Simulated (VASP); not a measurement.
# LiZn3 (Fm-3m) in VASP: notebook

The runs below take LiZn3 through single point, relaxation of cell and atoms, with LDA.

Everything below comes from runs of VASP 6.6.1. Logs are shortened: lines on timing, memory, paths and dates and some standing lists are left out, and cuts for length are marked.

## 1. The cell of the first run

Symmetry: Fm-3m, No. 225, cubic system. Conventional cell: a = 5.896 Å, b = 5.896 Å, c = 5.896 Å, α = 90.00°, β = 90.00°, γ = 90.00°. Li (site symmetry m-3m) has 14 Zn at 2.55 to 2.95 Å within 3.4 Å. Zn (site symmetry -43m) has 4 Li at 2.55 Å and 10 Zn at 2.55 to 2.95 Å within 3.4 Å. Zn (site symmetry m-3m) has 8 Zn at 2.55 Å and 6 Li at 2.95 Å within 3.4 Å.

## 2. Single point, LDA

File INCAR:

```
SYSTEM = LiZn3
  PREC = Accurate
  ENCUT = 520
  EDIFF = 1E-6
  ISMEAR = 0
  SIGMA = 0.15
  LREAL = .False.
  LASPH = .True.
  NELM = 100
  ALGO = Normal
  ISIF = 2
  LWAVE = .False.
  LCHARG = .True.
  GGA = CA
  LELF = .True.
  LVHAR = .True.
  NBANDS = 28
```

File KPOINTS:

```
regular mesh
0
Gamma
  14 14 14
  0 0 0
```

File POSCAR:

```
LiZn3
1.0
    0.0000000000      2.9478355794      2.9478355794
    2.9478355794      0.0000000000      2.9478355794
    2.9478355794      2.9478355794      0.0000000000
Li Zn
1 3
Direct
    0.0000000000      0.0000000000      0.0000000000
    0.2500000000      0.2500000000      0.2500000000
    0.7500000000      0.7500000000      0.7500000000
    0.5000000000      0.5000000000      0.5000000000
```

Potentials or basis: VASP PAW LDA potentials, release 64 (Li_sv, Zn).

Run with:

```bash
$ cat potpaw_LDA.64/Li_sv/POTCAR potpaw_LDA.64/Zn/POTCAR > POTCAR
$ mpirun -np 1 vasp_std > vasp.out
```

OUTCAR:

```text
SYSTEM = LiZn3
   PREC = Accurate
   ENCUT = 520
   EDIFF = 1E-6
   ISMEAR = 0
   LREAL = .False.
   LASPH = .True.
   NELM = 100
   ISIF = 2
   GGA = CA

 ion  position               nearest neighbor table
   1  0.000  0.000  0.000-   3 2.55   2 2.55   3 2.55   2 2.55   3 2.55   3 2.55   2 2.55   2 2.55

   2  0.250  0.250  0.250-   1 2.55   1 2.55   4 2.55   4 2.55   1 2.55   1 2.55   4 2.55   4 2.55
                             3 2.95   3 2.95   3 2.95   3 2.95   3 2.95   3 2.95
   3  0.750  0.750  0.750-   4 2.55   1 2.55   4 2.55   1 2.55   4 2.55   4 2.55   1 2.55   1 2.55
                             2 2.95   2 2.95   2 2.95   2 2.95   2 2.95   2 2.95
   4  0.500  0.500  0.500-   2 2.55   2 2.55   3 2.55   3 2.55   2 2.55   2 2.55   3 2.55   3 2.55

  LATTYP: Found a face centered cubic cell.
 ALAT       =     5.8956711588

  Lattice vectors:

 A1 = (   0.0000000000,   2.9478355794,   2.9478355794)
 A2 = (   2.9478355794,   0.0000000000,   2.9478355794)
 A3 = (   2.9478355794,   2.9478355794,   0.0000000000)

Analysis of symmetry for initial positions (statically):
=====================================================================
 Subroutine PRICEL returns:
 Original cell was already a primitive cell.

 Routine SETGRP: Setting up the symmetry group for a
 face centered cubic supercell.

 Subroutine GETGRP returns: Found 48 space group operations
 (whereof 48 operations were pure point group operations)
 out of a pool of 48 trial point group operations.

The static configuration has the point symmetry O_h .

Analysis of symmetry for dynamics (positions and initial velocities):
=====================================================================
 Subroutine PRICEL returns:
 Original cell was already a primitive cell.

 Routine SETGRP: Setting up the symmetry group for a
 face centered cubic supercell.

 Subroutine GETGRP returns: Found 48 space group operations
 (whereof 48 operations were pure point group operations)
 out of a pool of 48 trial point group operations.

The dynamic configuration has the point symmetry O_h .

 Subroutine INISYM returns: Found 48 space group operations
 (whereof 48 operations are pure point group operations),
 and found     1 'primitive' translations

----------------------------------------------------------------------------------------

                                     Primitive cell

  volume of cell :      51.2318

  direct lattice vectors                    reciprocal lattice vectors
     0.000000000  2.947835579  2.947835579    -0.169615973  0.169615973  0.169615973
     2.947835579  0.000000000  2.947835579     0.169615973 -0.169615973  0.169615973
     2.947835579  2.947835579  0.000000000     0.169615973  0.169615973 -0.169615973

  length of vectors
     4.168869056  4.168869056  4.168869056     0.293783483  0.293783483  0.293783483

  position of ions in fractional coordinates (direct lattice)
     0.000000000  0.000000000  0.000000000
     0.250000000  0.250000000  0.250000000
     0.750000000  0.750000000  0.750000000
     0.500000000  0.500000000  0.500000000

  ion indices of the primitive-cell ions
   primitive index   ion index
                 1           1
                 2           2
                 3           3
                 4           4

----------------------------------------------------------------------------------------

 KPOINTS: regular mesh

Automatic generation of k-mesh.
 Grid dimensions read from file:
 generate k-points for:   14   14   14

 Generating k-lattice:

  Cartesian coordinates                     Fractional coordinates (reciprocal lattice)
    -0.012115427  0.012115427  0.012115427     0.071428571  0.000000000  0.000000000
     0.012115427 -0.012115427  0.012115427     0.000000000  0.071428571  0.000000000
     0.012115427  0.012115427 -0.012115427     0.000000000  0.000000000  0.071428571

  Length of vectors
     0.020984534  0.020984534  0.020984534

  Shift w.r.t. Gamma in fractional coordinates (k-lattice)
     0.000000000  0.000000000  0.000000000

 Subroutine IBZKPT returns following result:
 ===========================================

 Found    104 irreducible k-points:

 Following reciprocal coordinates:
            Coordinates               Weight
  0.000000  0.000000  0.000000      1.000000
  0.071429  0.000000  0.000000      8.000000
  0.142857  0.000000  0.000000      8.000000
  0.214286  0.000000  0.000000      8.000000
  0.285714  0.000000  0.000000      8.000000
  0.357143  0.000000  0.000000      8.000000
[... 16 lines left out ...]
  0.214286  0.142857  0.000000     24.000000
  0.285714  0.142857  0.000000     24.000000
 [... further k-points ...]
   k-points           NKPTS =    104   k-points in BZ     NKDIM =    104   number of bands    NBANDS=     28
   number of dos      NEDOS =    301   number of ions     NIONS =      4
   total plane-waves  NPLWV =  32768
   dimension x,y,z NGX =    32 NGY =   32 NGZ =   32
   dimension x,y,z NGXF=    64 NGYF=   64 NGZF=   64
   ions per type =               1   3
   NGX,Y,Z   is equivalent  to a cutoff of  12.76, 12.76, 12.76 a.u.
   NGXF,Y,Z  is equivalent  to a cutoff of  25.52, 25.52, 25.52 a.u.
 SYSTEM =  LiZn3
   PREC   = accura    normal or accurate (medium, high low for compatibility)
   ISTART =      0    job   : 0-new  1-cont  2-samecut
   ICHARG =      2    charge: 1-file 2-atom 10-const
   ISPIN  =      1    spin polarized calculation?
   LNONCOLLINEAR =      F non collinear calculations
   LSORBIT =      F    spin-orbit coupling
   LASPH  =      T    aspherical Exc in radial PAW
   ENCUT  =  520.0 eV  38.22 Ry    6.18 a.u.   7.75  7.75  7.75*2*pi/ulx,y,z
   NELM   =    100;   NELMIN=  2; NELMDL= -5     # of ELM steps
   EDIFF  = 0.1E-05   stopping-criterion for ELM
   LREAL  =      F    real-space projection
   EDIFFG = 0.1E-04   stopping-criterion for IOM
   NSW    =      0    number of steps for IOM
   IBRION =     -1    ionic relax: 0-MD 1-quasi-New 2-CG
   NFREE  =      0    steps in history (QN), initial steepest desc. (CG)
   ISIF   =      2    stress and relaxation
   ISYM   =      2    0-nonsym 1-usesym 2-fastsym
   POTIM  = 0.5000    time-step for ionic-motion
   TEBEG  =    0.0;   TEEND  =   0.0 temperature during run
   PSTRESS=    0.0 pullay stress
   NELECT =      39.0000    total number of electrons
   NUPDOWN=      -1.0000    fix difference up-down
   EMIN   =  10.00;   EMAX   =-10.00  energy-range for DOS
   EFERMI =   0.00;   METHOD = LEGACY
   ISMEAR =     0;   SIGMA  =   0.15  broadening in eV -4-tet -1-fermi 0-gaus
   EFERMI_NEDOS =   21; number of points for ismear=-14 and -15
   IALGO  =     38    algorithm
   IMIX   =      4    mixing-type and parameters
     AMIX     =   0.40;   BMIX     =  1.00
     AMIX_MAG =   1.60;   BMIX_MAG =  1.00
  volume/ion in A,a.u.               =      12.81        86.43
  Fermi-wavevector in a.u.,A,eV,Ry     =   1.494800  2.824763 30.401229  2.234427
  Thomas-Fermi vector in A             =   2.607027
   LORBIT       =      0    0 simple, 1 ext, 2 COOP (PROOUT), +10 PAW based schemes
   GGA     = CA    functional components
   LHFCALC =     F    Hartree Fock is set to
   AEXX    =    0.0000 exact exchange contribution
   IVDW    =     0    specifies the selected vdW correction
   LEPSILON=     F    determine dielectric tensor
   LRPA    =     F    only Hartree local field effects (RPA)
 non-spin polarized calculation
 Gauss-broadening in eV      SIGMA  =   0.15
  energy-cutoff  :      520.00
  volume of cell :       51.23
 maximum number of plane-waves:      1411
   NGX = 15   NGY = 15   NGZ = 15

 number of electron      38.9999981 magnetization

 Free energy of the ion-electron system (eV)
  ---------------------------------------------------
  ext. energy  EPLUGINS =         0.00000000
  ---------------------------------------------------
  free energy    TOTEN  =        -8.43018062 eV

  energy without entropy =       -8.42267110  energy(sigma->0) =       -8.42642586

 E-fermi :   3.4677     XC(G=0): -11.8072

 val. band max:        3.3986489719   @ k =  -0.2143   0.2857   0.0714
 cond. band min:       3.4886185864   @ k =  -0.2857   0.2143   0.0714
 fundamental gap:      0.0899696145
 Fermi energy:         3.4676769712

 k-point     1 :       0.0000    0.0000    0.0000
  band No.  band energies     occupation
      1     -41.6475      2.00000
      2      -6.6685      2.00000
      3      -4.9894      2.00000
      4      -4.9894      2.00000
      5      -4.6682      2.00000
      6      -4.6682      2.00000
[... 20 lines left out ...]
     27       9.0174      0.00000
     28       9.7323      0.00000

 k-point     2 :       0.0714    0.0000    0.0000
  band No.  band energies     occupation
      1     -41.6474      2.00000
      2      -6.6089      2.00000
      3      -4.9803      2.00000
      4      -4.9803      2.00000
      5      -4.7320      2.00000
      6      -4.6978      2.00000
[... 20 lines left out ...]
     27       8.9111      0.00000
     28      10.2651      0.00000

 k-point     3 :       0.1429    0.0000    0.0000
  band No.  band energies     occupation
      1     -41.6473      2.00000
      2      -6.4327      2.00000
      3      -4.9532      2.00000
      4      -4.9532      2.00000
      5      -4.7813      2.00000
      6      -4.7272      2.00000
[... 20 lines left out ...]
     27       9.9210      0.00000
     28      11.4487      0.00000

 k-point     4 :       0.2143    0.0000    0.0000
  band No.  band energies     occupation
      1     -41.6471      2.00000
      2      -6.1502      2.00000
      3      -4.9091      2.00000
      4      -4.9091      2.00000
      5      -4.8088      2.00000
      6      -4.7530      2.00000
[... 20 lines left out ...]
     27      11.0300      0.00000
     28      13.1724      0.00000

 k-point     5 :       0.2857    0.0000    0.0000
  band No.  band energies     occupation
      1     -41.6470      2.00000
      2      -5.7888      2.00000
      3      -4.8509      2.00000
      4      -4.8509      2.00000
      5      -4.8150      2.00000
      6      -4.7752      2.00000
[... 20 lines left out ...]
     27      12.0009      0.00000
     28      15.1688      0.00000

 k-point     6 :       0.3571    0.0000    0.0000
  band No.  band energies     occupation
      1     -41.6468      2.00000
      2      -5.4141      2.00000
      3      -4.8040      2.00000
      4      -4.7927      2.00000
      5      -4.7927      2.00000
      6      -4.7859      2.00000
[... 463 lines left out ...]
      5      -4.7603      2.00000
      6      -4.7440      2.00000
[... 20 lines left out ...]
     27       9.4016      0.00000
     28      10.7701      0.00000

 k-point    22 :       0.1429    0.1429    0.0000
  band No.  band energies     occupation
      1     -41.6472      2.00000
      2      -6.3561      2.00000
      3      -4.9513      2.00000
      4      -4.9319      2.00000
      5      -4.7694      2.00000
      6      -4.7694      2.00000
[... 20 lines left out ...]
     27       9.6889      0.00000
     28      11.0144      0.00000

 k-point    23 :       0.2143    0.1429    0.0000
  band No.  band energies     occupation
      1     -41.6471      2.00000
      2      -6.1508      2.00000
      3      -4.9229      2.00000
      4      -4.8959      2.00000
      5      -4.7948      2.00000
      6      -4.7830      2.00000
[... 20 lines left out ...]
     27      10.9817      0.00000
     28      12.0654      0.00000

 k-point    24 :       0.2857    0.1429    0.0000
  band No.  band energies     occupation
      1     -41.6469      2.00000
      2      -5.8542      2.00000
      3      -4.8799      2.00000
      4      -4.8467      2.00000
      5      -4.8122      2.00000
      6      -4.7926      2.00000
[... 20 lines left out ...]
     27      12.1043      0.00000
     28      13.9202      0.00000

 [... further k-points ...]

------------------------ aborting loop because EDIFF is reached ----------------------------------------

  FORCE on cell =-STRESS in cart. coord.  units (eV):
  Direction    XX          YY          ZZ          XY          YZ          ZX
  --------------------------------------------------------------------------------------
  -------------------------------------------------------------------------------------
  Total        0.1650286      0.1650286      0.1650286     -0.0000000     -0.0000000     -0.0000000
  in kB        5.1609539      5.1609539      5.1609539     -0.0000000     -0.0000000     -0.0000000
  external PRESSURE =       5.1609539 kB  Pullay stress =       0.0000000 kB

 VOLUME and BASIS-vectors are now :
 -----------------------------------------------------------------------------
  energy-cutoff  :      520.00
  volume of cell :       51.23
      direct lattice vectors                 reciprocal lattice vectors
     0.000000000  2.947835579  2.947835579    -0.169615973  0.169615973  0.169615973
     2.947835579  0.000000000  2.947835579     0.169615973 -0.169615973  0.169615973
     2.947835579  2.947835579  0.000000000     0.169615973  0.169615973 -0.169615973

 POSITION                                       TOTAL-FORCE (eV/Angst)
 -----------------------------------------------------------------------------------
      0.00000      0.00000      0.00000         0.000000      0.000000      0.000000
      1.47392      1.47392      1.47392        -0.000000     -0.000000     -0.000000
      4.42175      4.42175      4.42175         0.000000      0.000000      0.000000
      2.94784      2.94784      2.94784         0.000000      0.000000     -0.000000
 -----------------------------------------------------------------------------------
    total drift:                               -0.000000     -0.000000      0.000000

  FREE ENERGIE OF THE ION-ELECTRON SYSTEM (eV)
  ---------------------------------------------------
  free  energy   TOTEN  =        -8.4301806169 eV

  energy  without entropy=       -8.4226710989  energy(sigma->0) =       -8.42642586
```

It took 50 s on 1 thread of Intel Xeon 6975P-C (Granite Rapids), shared host; peak memory 0.23 GiB.

What came out:

| Item | Value |
| --- | --- |
| Free energy | -8.4302 eV |
| Band gap on the k mesh | zero (an odd number of electrons rules out a gap without spin polarisation) |

Levels at points of the mesh, in eV from the Fermi level:
| k point | band 18 | band 19 | band 20 | band 21 | band 22 | band 23 |
| --- | --- | --- | --- | --- | --- | --- |
| (0.00, 0.00, 0.00) | 2.68 | 2.68 | 2.68 | 3.51 | 3.51 | 3.51 |
| (0.50, 0.00, 0.00) | -6.18 | 1.31 | 1.31 | 2.29 | 2.29 | 2.63 |
| (0.50, 0.50, 0.00) | -5.13 | -2.30 | -2.30 | -0.52 | 2.85 | 10.52 |

Caveat: the cutoff is under 1.25 times the usual one of these potentials, so pressure, stress and relaxed cells hold a basis-set (Pulay) error.

## 3. Single point, LDA

File INCAR:

```
SYSTEM = LiZn3
ALGO     = Normal         ! electronic algorithm
EDIFF    = 1E-6           ! SCF threshold, eV
ENCUT    = 520            ! plane-wave cutoff, eV
ISIF     = 2              ! what is computed and relaxed
ISMEAR   = 0              ! smearing method
LASPH    = .TRUE.         ! aspherical terms in the spheres
LCHARG   = .FALSE.        ! write CHGCAR
LREAL    = .FALSE.        ! projectors in reciprocal space
LWAVE    = .FALSE.        ! write WAVECAR
NBANDS   = 28             ! bands
NELM     = 100            ! most SCF steps
PREC     = Accurate       ! precision mode
SIGMA    = 0.1            ! smearing width, eV
```

File KPOINTS:

```
k-points
0
G
  12 12 12
  0 0 0
```

POSCAR is that of step 2.

Potentials or basis: VASP PAW LDA potentials, release 64 (Li_sv, Zn).

Run with:

```bash
$ cat potpaw_LDA.64/Li_sv/POTCAR potpaw_LDA.64/Zn/POTCAR > POTCAR
$ mpirun -np 1 vasp_std > vasp.out
```

It took 34 s on 1 thread of Intel Xeon 6975P-C (Granite Rapids), shared host; peak memory 0.2 GiB.

Results (log left out):

| Quantity | Value |
| --- | --- |
| Free energy | -8.4191 eV |
| Band gap on the k mesh | zero (an odd number of electrons rules out a gap without spin polarisation) |

Levels at points of the mesh, in eV from the Fermi level:
```
           k point  band 18  band 19  band 20  band 21  band 22  band 23
(0.00, 0.00, 0.00)     2.70     2.70     2.70     3.52     3.53     3.53
(0.50, 0.00, 0.00)    -6.16     1.33     1.33     2.31     2.31     2.65
(0.50, 0.50, 0.00)    -5.11    -2.28    -2.28    -0.50     2.87    10.54
```

Caveat: the cutoff is under 1.25 times the usual one of these potentials, so pressure, stress and relaxed cells hold a basis-set (Pulay) error.

## 4. Relaxation of cell and atoms, LDA

This run uses another cell than the first one, of 13.65 Å³/atom.

File INCAR:

```
SYSTEM = LiZn3
PREC = Accurate ; ENCUT = 600
EDIFF = 1E-6 ; ISMEAR = 0
SIGMA = 0.1 ; LREAL = .False.
LASPH = .True. ; NELM = 100
ALGO = Normal ; ISIF = 3
LWAVE = .False. ; LCHARG = .False.
GGA = CA ; IBRION = 2
NSW = 100 ; EDIFFG = -0.005
```

File KPOINTS:

```
regular mesh
0
Gamma
  12 12 12
  0 0 0
```

File POSCAR:

```
LiZn3
1.0
    0.0000000000      3.0111111900      3.0111111900
    3.0111111900      0.0000000000      3.0111111900
    3.0111111900      3.0111111900      0.0000000000
Li Zn
1 3
Direct
    0.0000000000      0.0000000000      0.0000000000
    0.2500000000      0.2500000000      0.2500000000
    0.7500000000      0.7500000000      0.7500000000
    0.5000000000      0.5000000000      0.5000000000
```

Run with:

```bash
$ cat potpaw_LDA.64/Li_sv/POTCAR potpaw_LDA.64/Zn/POTCAR > POTCAR
$ mpirun -np 1 vasp_std > vasp.out
```

Wall time 83 s (1 thread of Intel Xeon 6975P-C (Granite Rapids), shared host); peak memory 0.24 GiB.

It converged, with:

| Property | Result |
| --- | --- |
| Free energy | -8.4212 eV |
| Relaxed volume | 12.90 Å³/atom |
| Relaxed cell | a = 4.178 Å, b = 4.178 Å, c = 4.178 Å, α = 60.00°, β = 60.00°, γ = 60.00° |
| Space group after relaxing (to 0.1 Å) | Fm-3m (No. 225) |
| Energy gained by relaxing | 10.8 meV/atom |
| Ionic steps | 2 |
| Pressure after relaxing | -0.1 GPa |
| Band gap on the k mesh | zero (an odd number of electrons rules out a gap without spin polarisation) |

Step by step:
```
step  energy change (eV)  largest force (eV/Å)  pressure (GPa)  volume (Å³)
   1              0.0000                0.0000           -4.57        54.60
   2             -0.0431                0.0000           -0.06        51.58
```

Final structure:
```cif
data_structure
_symmetry_space_group_name_H-M 'P 1'
_symmetry_Int_Tables_number 1
_cell_length_a 4.1784
_cell_length_b 4.1784
_cell_length_c 4.1784
_cell_angle_alpha 60.000
_cell_angle_beta 60.000
_cell_angle_gamma 60.000
_cell_volume 51.58
loop_
_atom_site_label
_atom_site_type_symbol
_atom_site_fract_x
_atom_site_fract_y
_atom_site_fract_z
_atom_site_occupancy
Li1 Li 0.00000 0.00000 0.00000 1
Zn1 Zn 0.25000 0.25000 0.25000 1
Zn2 Zn 0.75000 0.75000 0.75000 1
Zn3 Zn 0.50000 0.50000 0.50000 1
```

Levels at points of the mesh, in eV from the Fermi level:
```
           k point  band 16  band 17  band 18  band 19  band 20  band 21  band 22  band 23
(0.00, 0.00, 0.00)    -7.24    -7.24     2.69     2.69     2.69     3.47     3.52     3.52
(0.50, 0.00, 0.00)    -7.18    -6.30    -6.13     1.33     1.33     2.31     2.31     2.61
(0.50, 0.50, 0.00)    -7.12    -5.51    -5.09    -2.26    -2.26    -0.52     2.85    10.49
```

Caveat: the cutoff is under 1.25 times the usual one of these potentials, so pressure, stress and relaxed cells hold a basis-set (Pulay) error.

## 5. The runs side by side

| task | cell | k mesh | cutoff (eV) | smearing | gap on the mesh (eV) |
| --- | --- | --- | --- | --- | --- |
| single point | a = 4.169 Å, angles 60.0°, 4 atoms | 14 × 14 × 14 | 520 | gaussian 0.15 eV | none |
| single point | a = 4.169 Å, angles 60.0°, 4 atoms | 12 × 12 × 12 | 520 | gaussian 0.1 eV | none |
| relaxation of cell and atoms | relaxed from a = 4.258 Å, angles 60.0°, 4 atoms | 12 × 12 × 12 | 600 | gaussian 0.1 eV | none |

Alike in all rows: level LDA; potentials or basis VASP PAW LDA potentials, release 64 (Li_sv, Zn); no spin polarisation.

Caveats: the cutoff is under 1.25 times the usual one of these potentials, so pressure, stress and relaxed cells hold a basis-set (Pulay) error.

Total energies depend on the potentials used, so only differences within one code and one set of settings carry meaning.

The gap in the log of VASP goes by the Fermi energy; the results here count the filled bands.